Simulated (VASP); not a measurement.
A run of VASP 6.6.1 is set up as follows.

INCAR

```
SYSTEM = Mg5O
PREC = Accurate ; ENCUT = 520
EDIFF = 1E-7 ; ISMEAR = 0
SIGMA = 0.1 ; LREAL = .FALSE.
LASPH = .TRUE. ; NELM = 80
ALGO = Normal ; ISIF = 2
LWAVE = .FALSE. ; LCHARG = .FALSE.
GGA = PE ; NBANDS = 17
```

File KPOINTS:

```
Automatic mesh
0
G
  6 6 4
  0 0 0
```

POSCAR

```
Mg5O
1.0
    5.6546824018      0.0000000036      0.0000000000
   -2.8273412040      4.8970986085      0.0000000000
    0.0000000000      0.0000000000      6.7355900204
Mg O
5 1
Direct
    0.0000000000      0.0000000000      0.7127224167
    0.0000000000      0.0000000000      0.2872775833
    0.5000000000      0.0000000000      0.0000000000
    0.0000000000      0.5000000000      0.0000000000
    0.5000000000      0.5000000000      0.0000000000
    0.0000000000      0.0000000000      0.0000000000
```

Potentials or basis: VASP PAW PBE potentials, release 64 (Mg, O).

The run is started by

```sh
$ cat potpaw_PBE.64/Mg/POTCAR potpaw_PBE.64/O/POTCAR > POTCAR
$ mpirun -np 1 vasp_std > vasp.out
```

(1) Estimate the largest force.

(2) What does it give for the pressure?

(3) Estimate the band gap on the k mesh.

Results:

(1) 0.015 eV/Å.

(2) 0.0 GPa.

(3) zero (bands 8 and 9 overlap by 1.60 eV).

The PBE single point behind this (6 atoms in its input) took 38 s of wall time on one MPI rank of Intel Xeon 6975P-C (Granite Rapids). The host was shared, so the time is rough.
